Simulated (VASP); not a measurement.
Write the native input for VASP 6.6.1 that does the following.

| Property | Result |
| --- | --- |
| Task | relaxation of cell and atoms |
| Functional | PBE |
| Potentials or basis | VASP PAW PBE potentials, release 64 (Zn, O) |
| Cutoff | 600 eV |
| k mesh | 6 × 6 × 2 |
| Occupations | gaussian, width 0.1 eV |
| Spin | collinear spin, ferromagnetic start |
| Starting moments | [0.0, 0.0, 0.0, 0.0, 0.0, 1.0] μB |
| Dipole correction | no |
| Further INCAR settings | ALGO = Normal; EDIFF = 1e-06; IBRION = 2; EDIFFG = -0.04; NSW = 90; ISIF = 3 |

The structure of Zn5O lies in POSCAR:

```
Zn5O
1.0
    2.9854725000      0.0000000000      0.0000000000
   -1.4927362500      2.5854950200      0.0000000000
    0.0000000000      0.0000000000     14.2257616900
Zn O
5 1
Direct
    0.0000000000      0.0000000000      0.8363369700
    0.6666666700      0.3333333300      0.6678038200
    0.0000000000      0.0000000000      0.5000000000
    0.6666666700      0.3333333300      0.3321961800
    0.0000000000      0.0000000000      0.1636630300
    0.6666666700      0.3333333300      0.0000000000
```

The cell was generated, and may not be a known phase.

One way to write it, as run:

INCAR

```
  ALGO = Normal
  EDIFF = 1E-6
  EDIFFG = -0.04
  ENCUT = 600
  GGA = PE
  IBRION = 2
  ISIF = 3
  ISMEAR = 0
  ISPIN = 2
  LASPH = True
  LCHARG = False
  LORBIT = 11
  LREAL = False
  LWAVE = False
  MAGMOM = 0 0 0 0 0 1
  NELM = 150
  NSW = 90
  PREC = Accurate
  SIGMA = 0.1
```

KPOINTS

```
k-points
0
Gamma
  6 6 2
```

Potentials or basis: VASP PAW PBE potentials, release 64 (Zn, O).

The run is started by

```sh
$ cat potpaw_PBE.64/Zn/POTCAR potpaw_PBE.64/O/POTCAR > POTCAR
$ mpirun -np 1 vasp_std > vasp.out
```

Results of the run:

```json
{
 "Relaxed volume": "14.04 Å³/atom",
 "Relaxed cell": "a = 2.980 Å, b = 2.980 Å, c = 10.953 Å, α = 90.00°, β = 90.00°, γ = 120.00°",
 "Space group after relaxing (to 0.1 Å)": "P-6m2 (No. 187)",
 "Energy gained by relaxing": "722.4 meV/atom",
 "Ionic steps": "17",
 "Pressure after relaxing": "-0.3 GPa",
 "Largest force after relaxing": "0.029 eV/Å",
 "Band gap on the k mesh": "zero (filled and empty bands overlap)",
 "Net moment": "0.00 μB per cell",
 "Valence electrons inside the program's atomic spheres": "Zn 10.68, 10.73, 10.76 (each value once); O 4.95"
}
```

Caveat: the k points lie up to 0.41 Å⁻¹ apart in the final cell, too coarse for converged energies and pressures of a metal; the volume moved by over 15 % at a fixed basis, so the end points are rough.

Wall time 14 min on 1 thread of Intel(R) Xeon(R) 6975P-C (Granite Rapids), with other jobs on the host, peak memory 0.38 GiB.
